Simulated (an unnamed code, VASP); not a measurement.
One calculation of Na, two programs

```
CELL_PARAMETERS angstrom
3.51682 -2.32435 0.00000
3.51682 2.32435 0.00000
0.00000 0.00000 9.48159
ATOMIC_POSITIONS crystal
Na 0.85000 0.15000 0.11700
Na 0.65000 0.35000 0.61700
Na 0.15000 0.85000 0.88300
Na 0.35000 0.65000 0.38300
```

Alike in both runs: task relaxation of cell and atoms; functional PBEsol; k mesh 4 × 4 × 2; occupations gaussian, width 0.1 eV; no spin polarisation.

```csv
,VASP,unnamed code
version,VASP 6.6.1,unnamed code
potentials or method,"VASP PAW PBE potentials, release 64 (Na_pv)","scalar-relativistic, plane waves, PAW"
plane-wave cutoff (eV),600,420
valence electrons in the cell,28,36
```

The unnamed code gave:

* gap on the k mesh at the Fermi level, each at its own relaxed structure (eV): none
* relaxed volume (Å³/atom): 36.26
* relaxed length of the cell vector where the two differ most in proportion (Å): 4.012

Task: Estimate VASP's values.

Result: gap on the k mesh at the Fermi level, each at its own relaxed structure (eV): none; relaxed volume (Å³/atom): 35.89; relaxed length of the cell vector where the two differ most in proportion (Å): 3.945.

VASP's potentials were made for PBE, not for PBEsol. A gap of «none» marks a metal or a gap that the smearing closes. VASP's potentials hold 28 valence electrons a cell and the unnamed code's 36, so a difference there can come from the potentials and not from the codes.

The k mesh is coarse, so the values compare programs but aren't converged.
